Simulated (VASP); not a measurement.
Set up this calculation in VASP 6.6.1, as the native input.

```
Task                   : single point
Functional             : LDA
Potentials or basis    : VASP PAW LDA potentials, release 64 (Cu)
Cutoff                 : 520 eV
k mesh                 : 17 × 17 × 1
Occupations            : gaussian, width 0.025 eV
Spin                   : no spin polarisation
Dipole correction      : yes
Further INCAR settings : ALGO = Normal; EDIFF = 1e-06; NBANDS = 24; NELMDL = -8
```

The structure of Cu lies in POSCAR:

```
Cu
1.0
    2.4873748555      0.0000000000      0.0000000000
   -1.2436874278      2.1541298136      0.0000000000
    0.0000000000      0.0000000000     20.0619000000
Cu
3
Direct
    0.1666666667      0.3333333333      0.4002530736
    0.5000000000      1.0000000000      0.5000000120
    0.8333333333      0.6666666667      0.5997469141
```

One way to write it, as run:

INCAR

```
ALGO     = Normal         # electronic algorithm
DIPOL    = 0.5 0.5 0.500
EDIFF    = 1E-6           # SCF threshold, eV
ENCUT    = 520            # plane-wave cutoff, eV
GGA      = CA             # functional
GGA_COMPAT= False        
IDIPOL   = 3            
ISIF     = 2              # what is computed and relaxed
ISMEAR   = 0              # smearing method
LASPH    = True           # aspherical terms in the spheres
LCHARG   = False          # write CHGCAR
LDIPOL   = True         
LREAL    = False          # projectors in reciprocal space
LWAVE    = False          # write WAVECAR
NBANDS   = 24             # bands
NELM     = 120            # most SCF steps
NELMDL   = -8           
PREC     = Accurate       # precision mode
SIGMA    = 0.025          # smearing width, eV
```

KPOINTS

```
k-points
0
Gamma
  17 17 1
```

Potentials or basis: VASP PAW LDA potentials, release 64 (Cu).

The run is started by

```sh
$ cat potpaw_LDA.64/Cu/POTCAR > POTCAR
$ mpirun -np 1 vasp_std > vasp.out
```

It gave:

| Item | Value |
| --- | --- |
| Largest force | 0.031 eV/Å |
| Band gap on the k mesh | zero (an odd number of electrons rules out a gap without spin polarisation) |

Run time: 2 min on 1 thread of Intel(R) Xeon(R) Processor (Emerald Rapids), on a shared host, peak memory 0.21 GiB.
